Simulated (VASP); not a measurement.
# V2In (P6_3/mmc) in VASP: single point with PBEsol

Aim: the single point of V2In with PBEsol.

Program: VASP 6.6.1. These are calculated values, not measurements. Logs are shortened: lines on timing, memory, paths and dates and some standing lists are left out, and cuts for length are marked.

## 1. The cell of the first run

It takes space group P6_3/mmc (No. 194, hexagonal). Conventional cell: a = 4.461 Å, b = 4.461 Å, c = 5.249 Å, α = 90.00°, β = 90.00°, γ = 120.00°. Within 3.5 Å of V (site symmetry -3m) lie 8 V at 2.62 to 2.89 Å and 6 In at 2.89 Å. Within 3.4 Å of V (site symmetry -6m2) lie 5 In at 2.58 to 2.62 Å and 6 V at 2.89 Å. Within 3.4 Å of In (site symmetry -6m2) lie 11 V at 2.58 to 2.89 Å.

## 2. Single point, PBEsol

Input file INCAR:

```
  PREC = Accurate
  ENCUT = 500
  EDIFF = 1E-6
  ISMEAR = -1
  SIGMA = 0.1
  LREAL = False
  LASPH = True
  NELM = 120
  ALGO = Normal
  ISIF = 2
  LWAVE = False
  LCHARG = True
  GGA = PS
  LELF = True
  LVHAR = True
  NBANDS = 48
  GGA_COMPAT = False
```

Input file KPOINTS:

```
regular mesh
0
Gamma
  8 8 6
```

Input file POSCAR:

```
V2In
1.0
    2.2306899343      3.8636683022      0.0000000000
   -2.2306899343      3.8636683022      0.0000000000
    0.0000000000      0.0000000000      5.2492506519
V In
4 2
Direct
    0.0000000000      0.0000000000      0.0000000000
    0.0000000000      0.0000000000      0.5000000000
    0.3333333333      0.3333333333      0.7500000000
    0.6666666667      0.6666666667      0.2500000000
    0.3333333333      0.3333333333      0.2500000000
    0.6666666667      0.6666666667      0.7500000000
```

Potentials or basis: VASP PAW PBE potentials, release 64 (V_sv, In_d).

Launch:

```
cat potpaw_PBE.64/V_sv/POTCAR potpaw_PBE.64/In_d/POTCAR > POTCAR
mpirun -np 1 vasp_std > vasp.out
```

OUTCAR:

```text
PREC = Accurate
   ENCUT = 500
   EDIFF = 1E-6
   ISMEAR = -1
   LREAL = False
   LASPH = True
   NELM = 120
   ISIF = 2
   GGA = PS

 ion  position               nearest neighbor table
   1  0.000  0.000  0.000-   2 2.62   2 2.62   4 2.89   5 2.89   6 2.89   3 2.89   4 2.89   6 2.89
                             4 2.89   6 2.89   3 2.89   5 2.89   3 2.89   5 2.89
   2  0.000  0.000  0.500-   1 2.62   1 2.62   4 2.89   5 2.89   6 2.89   3 2.89   4 2.89   6 2.89
                             4 2.89   6 2.89   3 2.89   5 2.89   3 2.89   5 2.89
   3  0.333  0.333  0.750-   6 2.58   6 2.58   6 2.58   5 2.62   5 2.62   2 2.89   1 2.89   2 2.89
                             1 2.89   2 2.89   1 2.89
   4  0.667  0.667  0.250-   5 2.58   5 2.58   5 2.58   6 2.62   6 2.62   2 2.89   1 2.89   1 2.89
                             2 2.89   1 2.89   2 2.89
   5  0.333  0.333  0.250-   4 2.58   4 2.58   4 2.58   3 2.62   3 2.62   2 2.89   1 2.89   2 2.89
                             1 2.89   2 2.89   1 2.89   6 3.68   6 3.68   6 3.68   6 3.68   6 3.68
   6  0.667  0.667  0.750-   3 2.58   3 2.58   3 2.58   4 2.62   4 2.62   2 2.89   1 2.89   1 2.89
                             2 2.89   1 2.89   2 2.89   5 3.68   5 3.68   5 3.68   5 3.68   5 3.68

  LATTYP: Found a hexagonal cell.
 ALAT       =     4.4613798687
 C/A-ratio  =     1.1765980048

  Lattice vectors:

 A1 = (   2.2306899343,  -3.8636683022,   0.0000000000)
 A2 = (   2.2306899343,   3.8636683022,   0.0000000000)
 A3 = (   0.0000000000,   0.0000000000,   5.2492506519)

Analysis of symmetry for initial positions (statically):
=====================================================================
 Subroutine PRICEL returns:
 Original cell was already a primitive cell.

 Routine SETGRP: Setting up the symmetry group for a
 hexagonal supercell.

 Subroutine GETGRP returns: Found 24 space group operations
 (whereof 12 operations were pure point group operations)
 out of a pool of 24 trial point group operations.

The static configuration has the point symmetry D_3d.
 The point group associated with its full space group is D_6h.

Analysis of symmetry for dynamics (positions and initial velocities):
=====================================================================
 Subroutine PRICEL returns:
 Original cell was already a primitive cell.

 Routine SETGRP: Setting up the symmetry group for a
 hexagonal supercell.

 Subroutine GETGRP returns: Found 24 space group operations
 (whereof 12 operations were pure point group operations)
 out of a pool of 24 trial point group operations.

The dynamic configuration has the point symmetry D_3d.
 The point group associated with its full space group is D_6h.

 Subroutine INISYM returns: Found 24 space group operations
 (whereof 12 operations are pure point group operations),
 and found     1 'primitive' translations

----------------------------------------------------------------------------------------

                                     Primitive cell

  volume of cell :      90.4829

  direct lattice vectors                    reciprocal lattice vectors
     2.230689934  3.863668302  0.000000000     0.224145899  0.129410695  0.000000000
    -2.230689934  3.863668302  0.000000000    -0.224145899  0.129410695  0.000000000
     0.000000000  0.000000000  5.249250652     0.000000000  0.000000000  0.190503382

  length of vectors
     4.461379869  4.461379869  5.249250652     0.258821390  0.258821390  0.190503382

  position of ions in fractional coordinates (direct lattice)
     0.000000000  0.000000000  0.000000000
     0.000000000  0.000000000  0.500000000
     0.333333333  0.333333333  0.750000000
     0.666666667  0.666666667  0.250000000
     0.333333333  0.333333333  0.250000000
     0.666666667  0.666666667  0.750000000

  ion indices of the primitive-cell ions
   primitive index   ion index
                 1           1
                 2           2
                 3           3
                 4           4
                 5           5
                 6           6

----------------------------------------------------------------------------------------

 KPOINTS: regular mesh

Automatic generation of k-mesh.
 Grid dimensions read from file:
 generate k-points for:    8    8    6

 Generating k-lattice:

  Cartesian coordinates                     Fractional coordinates (reciprocal lattice)
     0.028018237  0.016176337  0.000000000     0.125000000  0.000000000  0.000000000
    -0.028018237  0.016176337  0.000000000     0.000000000  0.125000000  0.000000000
     0.000000000  0.000000000  0.031750564     0.000000000  0.000000000  0.166666667

  Length of vectors
     0.032352674  0.032352674  0.031750564

  Shift w.r.t. Gamma in fractional coordinates (k-lattice)
     0.000000000  0.000000000  0.000000000

 Subroutine IBZKPT returns following result:
 ===========================================

 Found     40 irreducible k-points:

 Following reciprocal coordinates:
            Coordinates               Weight
  0.000000  0.000000  0.000000      1.000000
  0.125000 -0.000000  0.000000      6.000000
  0.250000 -0.000000  0.000000      6.000000
  0.375000  0.000000  0.000000      6.000000
  0.500000 -0.000000  0.000000      3.000000
  0.250000  0.125000  0.000000      6.000000
[... 16 lines left out ...]
  0.250000 -0.000000  0.333333     12.000000
  0.375000  0.000000  0.333333     12.000000
 [... further k-points ...]
   k-points           NKPTS =     40   k-points in BZ     NKDIM =     40   number of bands    NBANDS=     48
   number of dos      NEDOS =    301   number of ions     NIONS =      6
   total plane-waves  NPLWV =  51840
   dimension x,y,z NGX =    36 NGY =   36 NGZ =   40
   dimension x,y,z NGXF=    72 NGYF=   72 NGZF=   80
   ions per type =               4   2
   NGX,Y,Z   is equivalent  to a cutoff of  13.41, 13.41, 12.67 a.u.
   NGXF,Y,Z  is equivalent  to a cutoff of  26.83, 26.83, 25.34 a.u.
 SYSTEM =  unknown system
   PREC   = accura    normal or accurate (medium, high low for compatibility)
   ISTART =      0    job   : 0-new  1-cont  2-samecut
   ICHARG =      2    charge: 1-file 2-atom 10-const
   ISPIN  =      1    spin polarized calculation?
   LNONCOLLINEAR =      F non collinear calculations
   LSORBIT =      F    spin-orbit coupling
   LASPH  =      T    aspherical Exc in radial PAW
   ENCUT  =  500.0 eV  36.75 Ry    6.06 a.u.   8.13  8.13  9.57*2*pi/ulx,y,z
   NELM   =    120;   NELMIN=  2; NELMDL= -5     # of ELM steps
   EDIFF  = 0.1E-05   stopping-criterion for ELM
   LREAL  =      F    real-space projection
   EDIFFG = 0.1E-04   stopping-criterion for IOM
   NSW    =      0    number of steps for IOM
   IBRION =     -1    ionic relax: 0-MD 1-quasi-New 2-CG
   NFREE  =      0    steps in history (QN), initial steepest desc. (CG)
   ISIF   =      2    stress and relaxation
   ISYM   =      2    0-nonsym 1-usesym 2-fastsym
   POTIM  = 0.5000    time-step for ionic-motion
   TEBEG  =    0.0;   TEEND  =   0.0 temperature during run
   PSTRESS=    0.0 pullay stress
   NELECT =      78.0000    total number of electrons
   NUPDOWN=      -1.0000    fix difference up-down
   EMIN   =  10.00;   EMAX   =-10.00  energy-range for DOS
   EFERMI =   0.00;   METHOD = LEGACY
   ISMEAR =    -1;   SIGMA  =   0.10  broadening in eV -4-tet -1-fermi 0-gaus
   EFERMI_NEDOS =   21; number of points for ismear=-14 and -15
   IALGO  =     38    algorithm
   IMIX   =      4    mixing-type and parameters
     AMIX     =   0.40;   BMIX     =  1.00
     AMIX_MAG =   1.60;   BMIX_MAG =  1.00
  volume/ion in A,a.u.               =      15.08       101.77
  Fermi-wavevector in a.u.,A,eV,Ry     =   1.558060  2.944307 33.028847  2.427552
  Thomas-Fermi vector in A             =   2.661620
   LORBIT       =      0    0 simple, 1 ext, 2 COOP (PROOUT), +10 PAW based schemes
   GGA     = PS    functional components
   LHFCALC =     F    Hartree Fock is set to
   AEXX    =    0.0000 exact exchange contribution
   IVDW    =     0    specifies the selected vdW correction
   LEPSILON=     F    determine dielectric tensor
   LRPA    =     F    only Hartree local field effects (RPA)
 non-spin polarized calculation
  energy-cutoff  :      500.00
  volume of cell :       90.48
 maximum number of plane-waves:      2311
 NGX is ok and might be reduce to    36

 number of electron      78.0000019 magnetization

 Free energy of the ion-electron system (eV)
  ---------------------------------------------------
  ext. energy  EPLUGINS =         0.00000000
  ---------------------------------------------------
  free energy    TOTEN  =       -42.96440770 eV

  energy without entropy =      -42.74588965  energy(sigma->0) =      -42.85514868

 E-fermi :  10.6293     XC(G=0): -12.7278

 val. band max:       10.6238349922   @ k =   0.5000  -0.0000   0.3333
 cond. band min:      10.6335815778   @ k =   0.5000   0.2500   0.0000
 fundamental gap:      0.0097465856
 Fermi energy:        10.6293122020

 k-point     1 :       0.0000    0.0000    0.0000
  band No.  band energies     occupation
      1     -53.3102      2.00000
      2     -53.2953      2.00000
      3     -53.1835      2.00000
      4     -53.1210      2.00000
      5     -27.3674      2.00000
      6     -27.3424      2.00000
[... 40 lines left out ...]
     47      12.9397      0.00000
     48      12.9397      0.00000

 k-point     2 :       0.1250   -0.0000    0.0000
  band No.  band energies     occupation
      1     -53.3087      2.00000
      2     -53.2954      2.00000
      3     -53.1850      2.00000
      4     -53.1210      2.00000
      5     -27.3726      2.00000
      6     -27.3532      2.00000
[... 40 lines left out ...]
     47      12.8628      0.00000
     48      12.9270      0.00000

 k-point     3 :       0.2500   -0.0000    0.0000
  band No.  band energies     occupation
      1     -53.3047      2.00000
      2     -53.2956      2.00000
      3     -53.1886      2.00000
      4     -53.1210      2.00000
      5     -27.3838      2.00000
      6     -27.3833      2.00000
[... 40 lines left out ...]
     47      12.7193      0.00000
     48      12.9194      0.00000

 k-point     4 :       0.3750    0.0000    0.0000
  band No.  band energies     occupation
      1     -53.3003      2.00000
      2     -53.2961      2.00000
      3     -53.1924      2.00000
      4     -53.1210      2.00000
      5     -27.4041      2.00000
      6     -27.3937      2.00000
[... 958 lines left out ...]
     47      12.4327      0.00000
     48      12.5575      0.00000

 k-point    23 :       0.2500   -0.0000    0.3333
  band No.  band energies     occupation
      1     -53.3017      2.00000
      2     -53.2972      2.00000
      3     -53.1724      2.00000
      4     -53.1385      2.00000
      5     -27.3816      2.00000
      6     -27.3648      2.00000
[... 40 lines left out ...]
     47      12.2863      0.00000
     48      12.4317      0.00000

 k-point    24 :       0.3750    0.0000    0.3333
  band No.  band energies     occupation
      1     -53.2988      2.00000
      2     -53.2967      2.00000
      3     -53.1750      2.00000
      4     -53.1392      2.00000
      5     -27.3909      2.00000
      6     -27.3729      2.00000
[... 40 lines left out ...]
     47      12.1240      0.00000
     48      12.2346      0.00000

 [... further k-points ...]

------------------------ aborting loop because EDIFF is reached ----------------------------------------

  FORCE on cell =-STRESS in cart. coord.  units (eV):
  Direction    XX          YY          ZZ          XY          YZ          ZX
  --------------------------------------------------------------------------------------
  -------------------------------------------------------------------------------------
  Total        2.9181577      2.9181577      2.8768837      0.0000000     -0.0000000      0.0000000
  in kB       51.6717283     51.6717283     50.9408910      0.0000000     -0.0000000      0.0000000
  external PRESSURE =      51.4281159 kB  Pullay stress =       0.0000000 kB

 VOLUME and BASIS-vectors are now :
 -----------------------------------------------------------------------------
  energy-cutoff  :      500.00
  volume of cell :       90.48
      direct lattice vectors                 reciprocal lattice vectors
     2.230689934  3.863668302  0.000000000     0.224145899  0.129410695  0.000000000
    -2.230689934  3.863668302  0.000000000    -0.224145899  0.129410695  0.000000000
     0.000000000  0.000000000  5.249250652     0.000000000  0.000000000  0.190503382

 POSITION                                       TOTAL-FORCE (eV/Angst)
 -----------------------------------------------------------------------------------
      0.00000      0.00000      0.00000         0.000000     -0.000000      0.000000
      0.00000      0.00000      2.62463        -0.000000     -0.000000      0.000000
      0.00000      2.57578      3.93694         0.000000      0.000000     -0.000000
      0.00000      5.15156      1.31231        -0.000000     -0.000000     -0.000000
      0.00000      2.57578      1.31231        -0.000000      0.000000      0.000000
      0.00000      5.15156      3.93694         0.000000      0.000000     -0.000000
 -----------------------------------------------------------------------------------
    total drift:                               -0.000000     -0.000000      0.000000

  FREE ENERGIE OF THE ION-ELECTRON SYSTEM (eV)
  ---------------------------------------------------
  free  energy   TOTEN  =       -42.9644077035 eV

  energy  without entropy=      -42.7458896504  energy(sigma->0) =      -42.85514868
```

Run time: 5.9 min. Hardware: 1 thread of Intel Xeon 8481C, shared host; peak memory 0.29 GiB.

Results:

| Item | Value |
| --- | --- |
| Free energy | -42.9644 eV |
| Pressure | 5.1 GPa |
| Band gap on the k mesh | zero (bands 39 and 40 overlap by 0.89 eV) |

Levels at points of the mesh, in eV from the Fermi level:
```
           k point  band 36  band 37  band 38  band 39  band 40  band 41
(0.00, 0.00, 0.00)    -1.38    -1.26    -1.26     0.39     0.39     0.85
(0.50, 0.00, 0.00)    -1.09    -0.75    -0.69    -0.22     0.04     0.10
(0.00, 0.00, 0.50)    -1.06    -1.06    -1.06     0.58     0.58     1.18
(0.50, 0.00, 0.50)    -0.91    -0.84    -0.84    -0.12    -0.12     0.38
```

Caveat: the cell stands under pressure; the PAW data sets were made with another functional, which shifts forces and pressure a little; spin-orbit coupling is left out, which moves the levels of the heavy elements.
